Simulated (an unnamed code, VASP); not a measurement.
# One calculation of Al3Sb2P, two programs

```
Al Sb P
1.0
     4.07830    0.00000    0.00000
     0.00000    4.07830    0.00000
     0.00000    0.00000    8.59863
Al Sb P
3 2 1
Direct
  0.50000 0.00000 0.01602
  0.00000 0.50000 0.01602
  0.00000 0.00000 0.21556
  0.50000 0.50000 0.37330
  0.00000 0.00000 0.52632
  0.50000 0.50000 0.85277
```

Change from the starting cell: species swapped into the Zr2P3S type (P4mm, No. 99).

Alike in both runs: functional PBE; k mesh 10 × 10 × 6; occupations gaussian, width 0.1 eV; no spin polarisation.

The unnamed code relaxed the structure, and its values are those at the end. VASP's run is a single point on that final structure, the one shown.

|  | VASP | unnamed code |
| --- | --- | --- |
| version | VASP 6.6.1 | unnamed code |
| potentials or method | VASP PAW PBE potentials, release 64 (Al, Sb, P) | scalar-relativistic, plane waves, PAW |
| plane-wave cutoff (eV) | 520 | 420 |
| valence electrons in the cell | 24 | 44 |

|  | VASP | unnamed code | unnamed code less VASP |
| --- | --- | --- | --- |
| gap on the k mesh at the Fermi level (eV) | none | none | - |
| pressure (GPa) | 0.0 | 0.0 | +0.02 |
| rms of the force components (eV/Å) | 0.010 | 0.003 | -0.0078 |

A gap of «none» marks a metal or a gap that the smearing closes. VASP's potentials hold 24 valence electrons a cell and the unnamed code's 44, so a difference there can come from the potentials and not from the codes.

Spin-orbit coupling is off throughout.

How long it took:

- unnamed code: 18 min of wall time on 1 thread of an AMD EPYC (Zen 3), started by `dft run input.yaml --threads 1 --pin off --max-ram 2560MiB --backend cpu --events-out ev --progress --plain --runs-dir out`.

Each run was timed once on a host shared with other jobs, which can slow it. The unnamed code's time covers its whole relaxation, of 17 steps. The unnamed code was a development build.
